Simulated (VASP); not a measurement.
Runs of VASP 6.6.1 on C. The structure is that of space group P6_3/mmc (No. 194), or close to it. The cells are those of the table. 

```csv
task,cell,k mesh,smearing,gap on the mesh (eV),pressure (GPa)
single point,"a = 2.467, b = 2.467, c = 8.527 Å, angles 90.0, 90.0, 120.0°, 4 atoms",15 × 15 × 4,fermi-dirac 0.03 eV,none,0.0
single point,"a = 2.467, b = 2.467, c = 8.527 Å, angles 90.0, 90.0, 120.0°, 4 atoms",15 × 15 × 4,fermi-dirac 0.2 eV,none,0.0
single point,"a = 2.467, b = 2.467, c = 8.527 Å, angles 90.0, 90.0, 120.0°, 4 atoms",15 × 15 × 4,fermi-dirac 0.01 eV,none,0.0
single point,"a = 2.467, b = 2.467, c = 8.516 Å, angles 90.0, 90.0, 120.0°, 4 atoms",8 × 8 × 3,fermi-dirac 0.05 eV,-,0.0
relaxation of cell and atoms,"relaxed from a = 2.464, b = 2.464, c = 6.711 Å, angles 90.0, 90.0, 120.0°, 4 atoms",8 × 8 × 3,fermi-dirac 0.05 eV,-,0.0
single point,"a = 2.467, b = 2.467, c = 8.527 Å, angles 90.0, 90.0, 120.0°, 4 atoms",15 × 15 × 4,fermi-dirac 0.6 eV,none,0.6
single point,"a = 2.467, b = 2.467, c = 8.527 Å, angles 90.0, 90.0, 120.0°, 4 atoms",9 × 9 × 3,fermi-dirac 0.05 eV,none,(a)
single point,"a = 2.467, b = 2.467, c = 8.527 Å, angles 90.0, 90.0, 120.0°, 4 atoms",5 × 5 × 2,fermi-dirac 0.05 eV,-,0.2
```

Alike in all rows: level PBE; potentials or basis VASP PAW PBE potentials, release 64 (C); no spin polarisation; cutoff (eV) 600.

Q: Estimate the missing entries.

A: (a) 0.1.

Caveats: some runs use coarse meshes; this functional lacks dispersion, which binds layers or chains, so the pressure and a relaxed spacing across them are unreliable; so wide a smearing shifts energies and pressures (at least some runs).

A gap of «none» marks levels without a gap at the run's occupations.

Wall time of the runs with 4 atoms in the input: PBE single point (7 runs), 10 to 51 s each; PBE cell relaxation, 85 s. They ran on one MPI rank of Intel Xeon (Emerald Rapids) or Intel Xeon 8481C. Launch command: `mpirun -np 1 vasp_std > vasp.out`. Each time covers all that its run computed. The hosts were shared, so the times are rough.
